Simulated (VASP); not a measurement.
# GaAs (F-43m) in VASP: single point with r2SCAN

Aim: the single point of GaAs with r2SCAN.

All numbers are computed with VASP 6.6.1; they aren't measurements. Logs are shortened: lines on timing, memory, paths and dates and some standing lists are left out, and cuts for length are marked.

**1. The cell of the first run**

Symmetry: F-43m, No. 216, cubic system. Conventional cell: a = 5.653 Å, b = 5.653 Å, c = 5.653 Å, α = 90.00°, β = 90.00°, γ = 90.00°. Ga (site symmetry -43m) has 4 As at 2.45 Å within 3.2 Å. As (site symmetry -43m) has 4 Ga at 2.45 Å within 3.2 Å.

**2. Single point, r2SCAN**

POSCAR

```
GaAs
1.0
    0.0000000000      2.8265000000      2.8265000000
    2.8265000000      0.0000000000      2.8265000000
    2.8265000000      2.8265000000      0.0000000000
Ga As
1 1
Direct
    0.0000000000      0.0000000000      0.0000000000
    0.2500000000      0.2500000000      0.2500000000
```

INCAR.step1

```
PREC = Accurate
ENCUT = 550
ISMEAR = 0
SIGMA = 0.1
LREAL = F
LASPH = T
NELM = 120
NBANDS = 16
GGA = PE
ALGO = Normal
EDIFF = 1E-5
LWAVE = T
LCHARG = F
GGA_COMPAT = F
```

INCAR.step2

```
PREC = Accurate
ENCUT = 550
EDIFF = 1E-6
ISMEAR = 0
SIGMA = 0.1
LREAL = F
LASPH = T
NELM = 120
ALGO = Normal
ISIF = 2
LWAVE = F
LCHARG = F
METAGGA = R2SCAN
LMIXTAU = T
NBANDS = 16
ISTART = 1
GGA_COMPAT = F
```

KPOINTS

```
regular mesh
0
Gamma
  6 6 6
```

Potentials or basis: VASP PAW PBE potentials, release 64 (Ga_d, As).

Command:

```bash
cat potpaw_PBE.64/Ga_d/POTCAR potpaw_PBE.64/As/POTCAR > POTCAR
cp INCAR.step1 INCAR
mpirun -np 1 vasp_std > vasp.out
cp INCAR.step2 INCAR
mpirun -np 1 vasp_std > vasp.out
```

OUTCAR:

```text
PREC = Accurate
   ENCUT = 550
   EDIFF = 1E-6
   ISMEAR = 0
   LREAL = F
   LASPH = T
   NELM = 120
   ISIF = 2
   METAGGA = R2SCAN
   ISTART = 1

 ion  position               nearest neighbor table
   1  0.000  0.000  0.000-   2 2.45   2 2.45   2 2.45   2 2.45
   2  0.250  0.250  0.250-   1 2.45   1 2.45   1 2.45   1 2.45

  LATTYP: Found a face centered cubic cell.
 ALAT       =     5.6530000000

  Lattice vectors:

 A1 = (   0.0000000000,   2.8265000000,   2.8265000000)
 A2 = (   2.8265000000,   0.0000000000,   2.8265000000)
 A3 = (   2.8265000000,   2.8265000000,   0.0000000000)

Analysis of symmetry for initial positions (statically):
=====================================================================
 Subroutine PRICEL returns:
 Original cell was already a primitive cell.

 Routine SETGRP: Setting up the symmetry group for a
 face centered cubic supercell.

 Subroutine GETGRP returns: Found 24 space group operations
 (whereof 24 operations were pure point group operations)
 out of a pool of 48 trial point group operations.

The static configuration has the point symmetry T_d .

Analysis of symmetry for dynamics (positions and initial velocities):
=====================================================================
 Subroutine PRICEL returns:
 Original cell was already a primitive cell.

 Routine SETGRP: Setting up the symmetry group for a
 face centered cubic supercell.

 Subroutine GETGRP returns: Found 24 space group operations
 (whereof 24 operations were pure point group operations)
 out of a pool of 48 trial point group operations.

The dynamic configuration has the point symmetry T_d .

 Subroutine INISYM returns: Found 24 space group operations
 (whereof 24 operations are pure point group operations),
 and found     1 'primitive' translations

----------------------------------------------------------------------------------------

                                     Primitive cell

  volume of cell :      45.1624

  direct lattice vectors                    reciprocal lattice vectors
     0.000000000  2.826500000  2.826500000    -0.176897223  0.176897223  0.176897223
     2.826500000  0.000000000  2.826500000     0.176897223 -0.176897223  0.176897223
     2.826500000  2.826500000  0.000000000     0.176897223  0.176897223 -0.176897223

[... 70 lines left out ...]
   LSORBIT =      F    spin-orbit coupling
   LASPH  =      T    aspherical Exc in radial PAW
   ENCUT  =  550.0 eV  40.42 Ry    6.36 a.u.   7.64  7.64  7.64*2*pi/ulx,y,z
   NELM   =    120;   NELMIN=  2; NELMDL=  0     # of ELM steps
   EDIFF  = 0.1E-05   stopping-criterion for ELM
   LREAL  =      F    real-space projection
   EDIFFG = 0.1E-04   stopping-criterion for IOM
   NSW    =      0    number of steps for IOM
   IBRION =     -1    ionic relax: 0-MD 1-quasi-New 2-CG
   NFREE  =      0    steps in history (QN), initial steepest desc. (CG)
   ISIF   =      2    stress and relaxation
   ISYM   =      2    0-nonsym 1-usesym 2-fastsym
   POTIM  = 0.5000    time-step for ionic-motion
   TEBEG  =    0.0;   TEEND  =   0.0 temperature during run
   PSTRESS=    0.0 pullay stress
   NELECT =      18.0000    total number of electrons
   NUPDOWN=      -1.0000    fix difference up-down
   EMIN   =  10.00;   EMAX   =-10.00  energy-range for DOS
   EFERMI =   0.00;   METHOD = LEGACY
   ISMEAR =     0;   SIGMA  =   0.10  broadening in eV -4-tet -1-fermi 0-gaus
   EFERMI_NEDOS =   21; number of points for ismear=-14 and -15
   IALGO  =     38    algorithm
   IMIX   =      4    mixing-type and parameters
     AMIX     =   0.40;   BMIX     =  1.00
     AMIX_MAG =   1.60;   BMIX_MAG =  1.00
  volume/ion in A,a.u.               =      22.58       152.39
  Fermi-wavevector in a.u.,A,eV,Ry     =   1.204777  2.276698 19.748689  1.451488
  Thomas-Fermi vector in A             =   2.340492
   LORBIT       =      0    0 simple, 1 ext, 2 COOP (PROOUT), +10 PAW based schemes
   METAGGA = R2SCAN    functional components
   LHFCALC =     F    Hartree Fock is set to
   AEXX    =    0.0000 exact exchange contribution
   IVDW    =     0    specifies the selected vdW correction
   LEPSILON=     F    determine dielectric tensor
   LRPA    =     F    only Hartree local field effects (RPA)
 non-spin polarized calculation
 Gauss-broadening in eV      SIGMA  =   0.10
  energy-cutoff  :      550.00
  volume of cell :       45.16
 maximum number of plane-waves:      1363
 NGX is ok and might be reduce to    32

 number of electron      18.0000011 magnetization

 Free energy of the ion-electron system (eV)
  ---------------------------------------------------
  ext. energy  EPLUGINS =         0.00000000
  ---------------------------------------------------
  free energy    TOTEN  =       -27.03542670 eV

  energy without entropy =      -27.03542670  energy(sigma->0) =      -27.03542670

 E-fermi :   4.1052     XC(G=0): -10.2543

 val. band max:        3.6890854436   @ k =   0.0000   0.0000   0.0000
 cond. band min:       4.6875423431   @ k =   0.0000   0.0000   0.0000
 fundamental gap:      0.9984568995
 Fermi energy:         4.1051596882

 k-point     1 :       0.0000    0.0000    0.0000
  band No.  band energies     occupation
      1     -11.5566      2.00000
      2     -11.5566      2.00000
      3     -11.5566      2.00000
      4     -11.4668      2.00000
      5     -11.4668      2.00000
      6      -9.5237      2.00000
[... 281 lines left out ...]
      3     -11.5074      2.00000
      4     -11.4829      2.00000
      5     -11.4590      2.00000
      6      -6.8478      2.00000
[... 8 lines left out ...]
     15      16.5625      0.00000
     16      17.8445      0.00000

------------------------ aborting loop because EDIFF is reached ----------------------------------------

  FORCE on cell =-STRESS in cart. coord.  units (eV):
  Direction    XX          YY          ZZ          XY          YZ          ZX
  --------------------------------------------------------------------------------------
  -------------------------------------------------------------------------------------
  Total        0.1819966      0.1819966      0.1819966      0.0000000      0.0000000      0.0000000
  in kB        6.4564972      6.4564972      6.4564972      0.0000000      0.0000000      0.0000000
  external PRESSURE =       6.4564972 kB  Pullay stress =       0.0000000 kB

 VOLUME and BASIS-vectors are now :
 -----------------------------------------------------------------------------
  energy-cutoff  :      550.00
  volume of cell :       45.16
      direct lattice vectors                 reciprocal lattice vectors
     0.000000000  2.826500000  2.826500000    -0.176897223  0.176897223  0.176897223
     2.826500000  0.000000000  2.826500000     0.176897223 -0.176897223  0.176897223
     2.826500000  2.826500000  0.000000000     0.176897223  0.176897223 -0.176897223

 POSITION                                       TOTAL-FORCE (eV/Angst)
 -----------------------------------------------------------------------------------
      0.00000      0.00000      0.00000        -0.000000     -0.000000     -0.000000
      1.41325      1.41325      1.41325         0.000000      0.000000      0.000000
 -----------------------------------------------------------------------------------
    total drift:                               -0.000001     -0.000001     -0.000000

  FREE ENERGIE OF THE ION-ELECTRON SYSTEM (eV)
  ---------------------------------------------------
  free  energy   TOTEN  =       -27.0354266983 eV

  energy  without entropy=      -27.0354266983  energy(sigma->0) =      -27.03542670
```

OUTCAR.step1:

```text
PREC = Accurate
   ENCUT = 550
   ISMEAR = 0
   LREAL = F
   LASPH = T
[... 514 lines left out ...]
 -----------------------------------------------------------------------------------
      0.00000      0.00000      0.00000        -0.000000     -0.000000     -0.000000
      1.41325      1.41325      1.41325         0.000000      0.000000      0.000000
 -----------------------------------------------------------------------------------
    total drift:                                0.000000      0.000000      0.000001

  FREE ENERGIE OF THE ION-ELECTRON SYSTEM (eV)
  ---------------------------------------------------
  free  energy   TOTEN  =        -8.2265987286 eV

  energy  without entropy=       -8.2265977088  energy(sigma->0) =       -8.22659822
```

Run time: 37 s. Hardware: 1 thread of Intel Xeon 8481C, shared host; peak memory 0.19 GiB.

Results:

```yaml
Free_energy: -27.0354 eV
Pressure: 0.6 GPa
Band_gap_on_the_k_mesh: 1.00 eV
```

Caveat: the PAW data sets were made with another functional, which shifts forces and pressure a little. A k mesh can miss the band edges.
